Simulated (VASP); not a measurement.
Set up this calculation in VASP 6.6.1, as the native input.

| Quantity | Value |
| --- | --- |
| Task | relaxation of cell and atoms |
| Functional | PBE |
| Potentials or basis | VASP PAW PBE potentials, release 64 (Ga_d, Ge_d, Se) |
| Cutoff | 600 eV |
| k mesh | 4 × 4 × 1 |
| Occupations | gaussian, width 0.15 eV |
| Spin | no spin polarisation |
| Dipole correction | no |
| Further INCAR settings | ALGO = Normal; EDIFF = 1e-06; IBRION = 2; EDIFFG = -0.08; NSW = 36; ISIF = 3 |

The structure of Ga2Ge2Se3 lies in POSCAR:

```
Ga2Ge2Se3
1.0
    3.8500000000      0.0000000000      0.0000000000
   -1.9250000000      3.3341978000      0.0000000000
    0.0000000000      0.0000000000     12.0000000000
Ga Ge Se
2 2 3
Direct
    0.3333333300      0.6666666700      0.4370000000
    0.0000000000      0.0000000000      0.1000000000
    0.0000000000      0.0000000000      0.7150000000
    0.3333333300      0.6666666700      0.7850000000
    0.6666666700      0.3333333300      0.5000000000
    0.3333333300      0.6666666700      0.2330000000
    0.6666666700      0.3333333300      0.0000000000
```

The input as run:

INCAR

```
SYSTEM = Ga2Ge2Se3
ALGO = Normal
EDIFF = 1E-6
EDIFFG = -0.08
ENCUT = 600
GGA = PE
IBRION = 2
ISIF = 3
ISMEAR = 0
LASPH = .True.
LCHARG = .False.
LREAL = .False.
LWAVE = .False.
NELM = 100
NSW = 36
PREC = Accurate
SIGMA = 0.15
```

KPOINTS

```
k-points
0
Gamma
  4 4 1
  0 0 0
```

Potentials or basis: VASP PAW PBE potentials, release 64 (Ga_d, Ge_d, Se).

The run is started by

```bash
$ cat potpaw_PBE.64/Ga_d/POTCAR potpaw_PBE.64/Ge_d/POTCAR potpaw_PBE.64/Se/POTCAR > POTCAR
$ mpirun -np 1 vasp_std > vasp.out
```

Results of the run:

```json
{
 "Relaxed volume": "25.99 Å³/atom",
 "Relaxed cell": "a = 3.941 Å, b = 3.941 Å, c = 13.527 Å, α = 90.00°, β = 90.00°, γ = 120.00°",
 "Space group after relaxing (to 0.1 Å)": "P3m1 (No. 156)",
 "Energy gained by relaxing": "106.0 meV/atom",
 "Ionic steps": "24",
 "Pressure after relaxing": "0.0 GPa",
 "Largest force after relaxing": "0.070 eV/Å",
 "Band gap on the k mesh": "zero (filled and empty bands touch)"
}
```

Caveat: the k points lie up to 0.46 Å⁻¹ apart in the final cell; the volume moved by over 15 % at a fixed basis, so the end points are rough; the relaxation stopped at a loose force limit of 0.08 eV/Å, so its end isn't a converged minimum.

It took 6 min on 1 thread of AMD EPYC 9R45 96-Core Processor (Zen 5) (shared host), peak memory 0.29 GiB.
